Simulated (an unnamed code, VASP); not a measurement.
One calculation of Al2Cu, two programs

```xyz
6
Lattice="-2.9354 2.9354 2.3684 2.9354 -2.9354 2.3684 2.9354 2.9354 -2.3684" Properties=species:S:1:pos:R:3 pbc="T T T"
Al    3.8672    0.9318    0.0000
Al    2.0036    0.9318    2.3684
Al   -0.9318    2.0036    2.3684
Al    0.9318    2.0036    0.0000
Cu    0.0000    0.0000    3.5526
Cu    0.0000    0.0000    1.1842
```

Change from the starting cell: strain -0.030 along x and y, -0.030 along z, atoms carried along.

Alike in both runs: task single point; functional PBE; k mesh 12 × 12 × 12; occupations gaussian, width 0.15 eV; no spin polarisation.

|  | VASP | unnamed code |
| --- | --- | --- |
| version | VASP 6.6.1 | unnamed code |
| potentials or method | VASP PAW PBE potentials, release 64 (Al, Cu) | scalar-relativistic, plane waves, PAW |
| plane-wave cutoff (eV) | 520 | 420 |
| valence electrons in the cell | 34 | 50 |

```csv
,VASP,unnamed code,unnamed code less VASP
gap on the k mesh at the Fermi level (eV),none,none,-
pressure (GPa),11.5,11.3,-0.14
"traceless stress, the component that is largest in VASP (GPa)",-0.38,-0.41,-0.027
rms of the force components (eV/Å),0.038,0.037,-0.0014
```

Atom by atom the forces differ by 0.001 eV/Å (rms over components). A gap of «none» marks a metal or a gap that the smearing closes. The functional is the same, so the differences come from potentials, cutoffs and numerics. VASP's potentials hold 34 valence electrons a cell and the unnamed code's 50, so a difference there can come from the potentials and not from the codes.

Cost of the runs:

|  | VASP | unnamed code |
| --- | --- | --- |
| wall time | not given | 9.6 s |
| run on | 1 core | 2 threads |
| processor | Intel Xeon 8259CL | Arm Neoverse V2 |
| launch command | `mpirun -np 1 vasp_std > vasp.out` | `dft run input.yaml --threads 2 --pin off --max-ram 5120MiB --backend cpu --events-out ev --progress --plain --runs-dir out` |

Each run was timed once on a shared host, so it is rough. A run may also have computed things that aren't shown. The unnamed code was a development build. These times show the scale of the cost.
